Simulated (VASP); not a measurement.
# H23C2NO10 in VASP: notebook, part 2 of 2

VASP 6.6.1. The steps go on from the part before.

### Step 4. Single point, LDA

This run uses another cell than the first one, of 7.25 Å³/atom.

Input file INCAR:

```
  ALGO = Normal
  EDIFF = 1E-6
  ENCUT = 520
  GGA = CA
  GGA_COMPAT = F
  ISIF = 2
  ISMEAR = -1
  LASPH = T
  LCHARG = F
  LREAL = Auto
  LWAVE = F
  NBANDS = 72
  NELM = 120
  PREC = Accurate
  SIGMA = 0.02
```

Input file KPOINTS:

```
k-points
0
Gamma
  1 1 1
```

Input file POSCAR:

```
H23C2NO10
1.0
    6.3916770000      0.0000000000      0.0000000000
    0.0000000000      6.3916770000      0.0000000000
    0.0000000000      0.0000000000      6.3916770000
O H C N
10 23 2 1
Direct
    0.0146753348      1.0309813841      0.8312216027
    0.6336208792      0.9681027374      0.6230915611
    0.4184347864     -0.0894913807      0.1384456693
    0.6952322528      0.1655277637      0.0222320371
    0.1306542868      0.5124320268      0.1532148762
    0.2355250430      0.1563283001      0.4651361450
    0.2871546857      0.2860908021      0.8661107249
    0.9484834731      0.9201653963      0.2295954567
    0.8014172180      0.5360721451      1.0223138622
    0.8651876495      0.2627479455      0.5192690432
   -0.0330116807      1.1270281649      0.7072322334
    0.0273011293      0.8884835701      0.7904811210
    0.6738920005      0.8734483923      0.7316546190
    0.5083955275      0.8834927047      0.5839781954
    0.3104349610     -0.2057519490      0.1132097257
    0.5528596016     -0.1279945779      0.1932513173
    0.7902933768      0.0634575245     -0.0397548249
    0.5535010608      0.1639945197     -0.0590455369
    0.1449854240      0.4411361838      0.0254706238
   -0.0240781879      0.5563485139      0.1445473543
    0.2734024263      0.2768756932      0.3710606778
    0.2890790633      0.0455123123      0.3593423134
    0.3539916050      0.2641873174      0.7293703984
    0.2253712132      0.1540440795      0.9018134052
    1.0944389086      0.9747363642      0.2330061422
    0.8734171016      1.0628509545      0.1968966830
    0.8826478560      0.5258557339      0.8917534475
    0.7574225043      0.3732666716      1.0279774776
    0.7575007310      0.2158431973      0.4191857630
    0.9912891405      0.2345550315      0.4319367202
    0.3561975988      0.4884946470      0.2266541316
    0.5621998734      0.6221841310      0.2127923548
    0.6139859696      0.3466070016      0.2716188568
    0.5197384036      0.4939235822      0.3113736817
    0.4938610008      0.5348205174      0.5150447997
    0.4511335601      0.5423928650      0.6886299167
```

Command:

```console
> cat potpaw_LDA.64/O/POTCAR potpaw_LDA.64/H/POTCAR potpaw_LDA.64/C/POTCAR potpaw_LDA.64/N/POTCAR > POTCAR
> mpirun -np 1 vasp_gam > vasp.out
```

Wall time 34 s (1 thread of Intel Xeon 8481C, shared host); peak memory 0.25 GiB.

The run converged. Its results:

```yaml
Free_energy: -189.5653 eV
Pressure: 7.0 GPa
Largest_force: 3.689 eV/Å
Band_gap_on_the_k_mesh: 3.84 eV
```

Forces on the atoms (eV/Å):
```
O   -1.015  1.137 -0.055
O   -1.778 -0.412 -0.782
O   -3.060  0.210 -0.453
O   -2.363  0.693  0.024
O    0.852  1.479  2.705
O    1.375 -0.583 -2.422
O    1.547  0.415  0.840
O   -0.294  2.429 -0.240
O   -0.801 -0.556 -1.333
O    0.249  0.521 -0.686
H   -0.010 -0.937  0.080
H    0.112 -1.165 -0.695
H    0.898 -0.746  1.079
H    0.211  0.614 -0.134
H    1.462  0.216  0.381
H    0.621 -0.603  0.185
H    1.170 -0.424 -1.183
H    1.028  0.225  1.008
H    1.122 -1.384 -2.397
H   -0.260  0.182  0.191
H   -0.196  0.142  0.643
H    0.156  0.488  1.143
H   -0.493  0.124 -0.178
H   -1.009 -1.487  0.054
H   -0.892 -0.650 -0.018
H    0.759 -2.421  0.609
H   -0.331  0.414 -0.246
H   -0.060  0.887 -0.150
H   -0.178 -0.170  1.218
H    0.441  0.176  0.716
H    0.301 -0.369  0.794
H    1.279  0.339 -0.287
H   -0.878  1.381  0.317
C   -0.144 -1.946 -3.130
C    0.065 -0.248  0.263
N    0.112  2.031  2.138
```

Stress tensor (GPa, compression positive):
```
 7.66  2.45 -1.67
 2.45  4.54  0.09
-1.67  0.09  8.79
```

Levels at points of the mesh, in eV from the valence-band top:
| k point | band 46 | band 47 | band 48 | band 49 | band 50 | band 51 |
| --- | --- | --- | --- | --- | --- | --- |
| (0.00, 0.00, 0.00) | -0.53 | -0.44 | 0.00 | 3.84 | 5.60 | 6.08 |

Caveat: the k points lie up to 0.98 Å⁻¹ apart; the atoms stand as in a frame of molecular dynamics.

### Step 5. Single point, LDA

This run uses another cell than the first one, of 5.88 Å³/atom.

Input file INCAR:

```
ALGO = Normal ; EDIFF = 1E-6
ENCUT = 520 ; GGA_COMPAT = False
ISIF = 2 ; ISMEAR = -1
LASPH = True ; LCHARG = False
LREAL = Auto ; LWAVE = False
NBANDS = 72 ; NELM = 120
PREC = Accurate ; SIGMA = 0.02
```

KPOINTS is that of step 4.

Input file POSCAR:

```
H23C2NO10
1.0
    5.9587140000      0.0000000000      0.0000000000
    0.0000000000      5.9587140000      0.0000000000
    0.0000000000      0.0000000000      5.9587140000
O H C N
10 23 2 1
Direct
    0.0349236429      0.8822037775      0.7483493922
    0.5716837559      1.0151854914      0.6491165711
    0.3812567611     -0.1209992626      0.0449258011
    0.8038143801      0.1309510743      0.0759727686
    0.1182973373      0.5008295414      0.1949917382
    0.2820742865      0.1402819467      0.3741746961
    0.2839203224      0.2990578168      0.8958980075
    0.9308719969      0.8586919929      0.3549087941
    0.7444559346      0.5674378733      0.8926590536
    0.9381051012      0.3231905408      0.5991561266
    0.1733427716      0.7997195368      0.7740764198
   -0.0701661466      0.7612548614      0.8055932874
    0.6454580636      0.9071923908      0.5242070688
    0.4620795695      1.1078229296      0.5717844488
    0.2887367979     -0.2312747348      0.1202440661
    0.4706048990     -0.2097935897     -0.0647455139
    0.8100741200      0.1179449123     -0.0901872451
    0.6788209671      0.0329433499      0.0908417487
    0.0996691568      0.4741962779      0.0475605978
    0.0207427307      0.6171969321      0.2806813685
    0.2174462476      0.2802785970      0.3245498945
    0.3172664437      0.0248040097      0.2555417159
    0.4025868669      0.4073362138      0.8108796630
    0.3520390474      0.1599674024      0.9214236495
    1.0169140523      0.8928436572      0.4909616404
    0.9602239678      0.9742874050      0.2380715033
    0.8267723539      0.4484692502      0.7867637212
    0.7836422423      0.4713768776      1.0368512400
    0.8577689750      0.1860804194      0.5708782130
    1.0461149839      0.2651914490      0.7099350632
    0.4744312279      0.4222723225      0.1732756430
    0.6087051669      0.6700942519      0.2388266999
    0.7271199792      0.4043993385      0.3635683807
    0.5784973066      0.4984464769      0.2986214811
    0.4395411493      0.5372467952      0.5006113735
    0.3651962487      0.6137230282      0.6620388225
```

Command:

```console
> cat potpaw_LDA.64/O/POTCAR potpaw_LDA.64/H/POTCAR potpaw_LDA.64/C/POTCAR potpaw_LDA.64/N/POTCAR > POTCAR
> mpirun -np 1 vasp_gam > vasp.out
```

Wall time 26 s (1 thread of Intel Xeon 8481C, shared host); peak memory 0.25 GiB.

It converged, with:

* Free energy: -191.5692 eV
* Pressure: 9.6 GPa
* Largest force: 6.508 eV/Å
* Band gap on the k mesh: 4.85 eV

Forces in eV/Å, atoms in the order of the input:
```
O   -0.861 -0.202  0.712
O    3.267 -2.257 -0.627
O    1.103  0.289 -0.321
O    0.938  0.975 -1.326
O    0.246  2.220  6.113
O    0.847 -2.112  0.908
O    0.545  2.717 -1.804
O   -0.796 -1.039 -1.060
O    1.896 -2.218  1.605
O    0.031  0.846  0.767
H    1.102  0.149 -0.211
H   -0.610  0.419 -0.061
H   -0.932  1.968  1.956
H   -1.236  0.245 -1.192
H   -0.909 -1.282  0.412
H    0.123  0.152 -0.243
H    0.566  0.019 -0.045
H   -1.728 -0.966  0.939
H   -0.590 -0.976 -4.699
H    0.212 -0.056 -0.999
H   -0.981  1.003 -1.217
H   -0.026  1.601  0.430
H   -1.957 -1.688  1.500
H    0.827 -2.575  0.489
H    0.395  0.115  1.235
H   -0.432  0.125 -0.070
H   -0.962  1.124 -0.684
H   -0.769  1.491 -1.728
H   -1.216 -1.158 -0.437
H    1.672  0.025  0.259
H   -0.130 -0.771 -0.484
H    0.597  0.029  0.192
H   -0.318  0.408 -0.665
C   -1.170  0.456  2.919
C    1.477  0.674 -2.127
N   -0.223  0.250 -0.434
```

Stress tensor (GPa, compression positive):
```
 8.59  0.68  3.55
 0.68  8.23 -1.16
 3.55 -1.16 12.06
```

Levels at points of the mesh, in eV from the valence-band top:
```
           k point  band 44  band 45  band 46  band 47  band 48  band 49  band 50  band 51  band 52  band 53
(0.00, 0.00, 0.00)    -0.62    -0.49    -0.32    -0.06     0.00     4.85     5.33     5.62     7.69     8.42
```

Caveat: the k points lie up to 1.05 Å⁻¹ apart; the atoms stand as in a frame of molecular dynamics.

### Step 6. Summary

```csv
cell,gap on the mesh (eV),pressure (GPa),largest force (eV/Å)
"a = 7.523 Å, 36 atoms, atomic positions A",3.77,-0.3,6.00
"a = 7.523 Å, 36 atoms, atomic positions B",4.22,0.3,4.48
"a = 6.392 Å, 36 atoms, atomic positions C",3.84,7.0,3.69
"a = 5.959 Å, 36 atoms, atomic positions D",4.85,9.6,6.51
```

Alike in all rows: task single point; level LDA; potentials or basis VASP PAW LDA potentials, release 64 (O, H, C, N); no spin polarisation; k mesh 1 × 1 × 1; cutoff (eV) 520; smearing fermi-dirac 0.02 eV.

Caveats: all runs use coarse meshes; the atoms stand as in a frame of molecular dynamics (at least some runs).

Absolute energies hang on the potentials; compare differences alone.
